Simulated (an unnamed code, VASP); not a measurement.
**Ru: VASP beside the unnamed code**

POSCAR

```
Ru
1.0
    2.0338303010     -3.4469651905      0.0000000000
    2.0338303010      3.4469651905      0.0000000000
    0.0000000000      0.0000000000      4.0730712840
Ru
4
Direct
    0.1525000000      0.8475000000      0.0785000000
    0.6525000000      0.3475000000      0.4215000000
    0.8475000000      0.1525000000      0.9215000000
    0.3475000000      0.6525000000      0.5785000000
```

INCAR.step1

```
SYSTEM = Ru
  PREC = Accurate
  ENCUT = 620
  ISMEAR = 0
  SIGMA = 0.1
  LREAL = .FALSE.
  LASPH = .TRUE.
  NELM = 120
  NBANDS = 40
  GGA = PE
  ALGO = Normal
  EDIFF = 1E-5
  LWAVE = .TRUE.
  LCHARG = .FALSE.
  GGA_COMPAT = .FALSE.
```

The input INCAR.step2:

```
SYSTEM = Ru
  PREC = Accurate
  ENCUT = 620
  EDIFF = 1E-6
  ISMEAR = 0
  SIGMA = 0.1
  LREAL = .FALSE.
  LASPH = .TRUE.
  NELM = 120
  ALGO = Normal
  ISIF = 2
  LWAVE = .FALSE.
  LCHARG = .TRUE.
  METAGGA = R2SCAN
  LMIXTAU = .TRUE.
  LELF = .TRUE.
  LVHAR = .TRUE.
  NBANDS = 40
  ISTART = 1
  GGA_COMPAT = .FALSE.
```

KPOINTS

```
regular mesh
0
G
  6 6 4
  0 0 0
```

Input for the unnamed code:

```yaml
crystal:
  lattice:
    - [2.033830301, -3.4469651905, 0.0]
    - [2.033830301, 3.4469651905, 0.0]
    - [0.0, 0.0, 4.073071284]
  atoms:
    - { symbol: Ru, position: [0.1525, 0.8475, 0.0785] }
    - { symbol: Ru, position: [0.6525, 0.3475, 0.4215] }
    - { symbol: Ru, position: [0.8475, 0.1525, 0.9215] }
    - { symbol: Ru, position: [0.3475, 0.6525, 0.5785] }
basis:
  ecutwfc: 500
kpoints:
  mp_grid: { grid: [6, 6, 4] }
hamiltonian:
  xc: r2scan
scf:
  occupations: { method: gaussian, width: 0.1 }
  lower_state_search: "off"
output:
  forces: true
  stress: true
  eigenvalues: true
```

Alike in both runs: task single point; functional r2SCAN; k mesh 6 × 6 × 4; occupations gaussian, width 0.1 eV; no spin polarisation.

|  | VASP | unnamed code |
| --- | --- | --- |
| version | VASP 6.6.1 | unnamed code |
| potentials or method | VASP PAW PBE potentials, release 64 (Ru_sv) | scalar-relativistic, plane waves, PAW |
| plane-wave cutoff (eV) | 620 | 500 |
| valence electrons in the cell | 64 | 64 |

```csv
,VASP,unnamed code,unnamed code less VASP
gap on the k mesh at the Fermi level (eV),none,none,-
rms of the force components (eV/Å),0.549,0.554,+0.0050
```

VASP's potentials were made for PBE, not for r2SCAN. Atom by atom the forces differ by 0.007 eV/Å (rms over components). A gap of «none» marks a metal or a gap that the smearing closes. The functional is the same, so the differences come from potentials, cutoffs and numerics.

The k mesh is coarse, so the values compare programs but aren't converged.
